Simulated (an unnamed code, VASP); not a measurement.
**Ta: VASP beside the unnamed code**

File INCAR:

```
SYSTEM = Ta
PREC = Accurate
ENCUT = 520
EDIFF = 1E-6
ISMEAR = -1
SIGMA = 0.1
LREAL = .FALSE.
LASPH = .TRUE.
NELM = 100
ALGO = Normal
ISIF = 2
LWAVE = .FALSE.
LCHARG = .FALSE.
NBANDS = 12
```

File KPOINTS:

```
Automatic mesh
0
G
  14 14 14
  0 0 0
```

File POSCAR:

```
Ta
1.0
   -1.6276710318      1.6276710318      1.6276710318
    1.6276710318     -1.6276710318      1.6276710318
    1.6276710318      1.6276710318     -1.6276710318
Ta
1
Direct
    0.0000000000      0.0000000000      0.0000000000
```

Input for the unnamed code:

```yaml
crystal:
  lattice:
    - [-1.6276710318, 1.6276710318, 1.6276710318]
    - [1.6276710318, -1.6276710318, 1.6276710318]
    - [1.6276710318, 1.6276710318, -1.6276710318]
  atoms:
    - { symbol: Ta, position: [0.0, 0.0, 0.0] }
hamiltonian:
  xc: lda
  pseudopotentials:
    kind: paw
    paw:
      Ta: "pseudopotentials/Ta.paw"
basis:
  ecutwfc: 420
  fft_grid_basis: typed
kpoints:
  mp_grid: { grid: [14, 14, 14], shift: [0, 0, 0] }
magnetization:
  spin_polarized: false
scf:
  occupations: { method: fermi_dirac, width: 0.1 }
  lower_state_search: "off"
output:
  stress: true
```

Alike in both runs: task single point; functional LDA; k mesh 14 × 14 × 14; occupations fermi-dirac, width 0.1 eV; no spin polarisation.

|  | VASP | unnamed code |
| --- | --- | --- |
| version | VASP 6.6.1 | unnamed code |
| potentials or method | VASP PAW LDA potentials, release 64 (Ta_pv), cutoff 520 eV | plane waves (420 eV) with PAW, scalar-relativistic |
| valence electrons in the cell | 11 | 13 |

```csv
,VASP,unnamed code,unnamed code less VASP
pressure (GPa),0.9,0.0,-0.90
```

LDA's correlation is that of Perdew and Zunger in VASP and of Perdew and Wang (1992) in the unnamed code. VASP's potentials hold 11 valence electrons a cell and the unnamed code's 13, so a difference there can come from the potentials and not from the codes.

Neither program's run includes spin-orbit coupling.

Run times:

- unnamed code: 0.75 s of wall time on 2 threads of an Arm Neoverse V1, started by `dft run input.yaml --threads 2 --pin off --max-ram 5120MiB --backend cpu --events-out ev --progress --plain --runs-dir out`.

Each run was timed once on a host shared with other jobs, which can slow it. A run may also have computed things that aren't shown. The unnamed code was a development build.
